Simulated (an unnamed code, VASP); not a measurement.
GaSb: VASP beside the unnamed code

```
CELL_PARAMETERS angstrom
0.00000 3.02342 3.02342
3.02342 0.00000 3.02342
3.02342 3.02342 0.00000
ATOMIC_POSITIONS crystal
Ga 0.00000 0.00000 0.00000
Sb 0.25000 0.25000 0.25000
```

Alike in both runs: functional LDA; k mesh 8 × 8 × 8; occupations gaussian, width 0.01 eV; no spin polarisation.

The unnamed code relaxed the structure, and its values are those at the end. VASP's run is a single point on that final structure, the one shown.

|  | VASP | unnamed code |
| --- | --- | --- |
| version | VASP 6.6.1 | unnamed code |
| potentials or method | VASP PAW LDA potentials, release 64 (Ga_d, Sb), cutoff 500 eV | scalar-relativistic, plane waves, PAW |
| valence electrons in the cell | 18 | 28 |

```csv
,VASP,unnamed code,unnamed code less VASP
gap on the k mesh at the Fermi level (eV),0.13,0.08,-0.051
least direct gap on the mesh (eV),0.13,0.08,-0.051
pressure (GPa),0.2,0.0,-0.20
```

LDA's correlation is that of Perdew and Zunger in VASP and of Perdew and Wang (1992) in the unnamed code. VASP's potentials hold 18 valence electrons a cell and the unnamed code's 28, so a difference there can come from the potentials and not from the codes.

Spin-orbit coupling is off throughout.

Cost of the runs:

- unnamed code: 0.96 s of wall time on 4 threads of an AMD EPYC 9R45 (Zen 5), started by `dft run input.yaml --threads 4 --pin off --max-ram 10240MiB --backend cpu --events-out ev --progress --plain --runs-dir out`.

Each run was timed once on a host shared with other jobs, which can slow it. The unnamed code's time covers its whole relaxation, of 3 steps. The unnamed code was a development build.
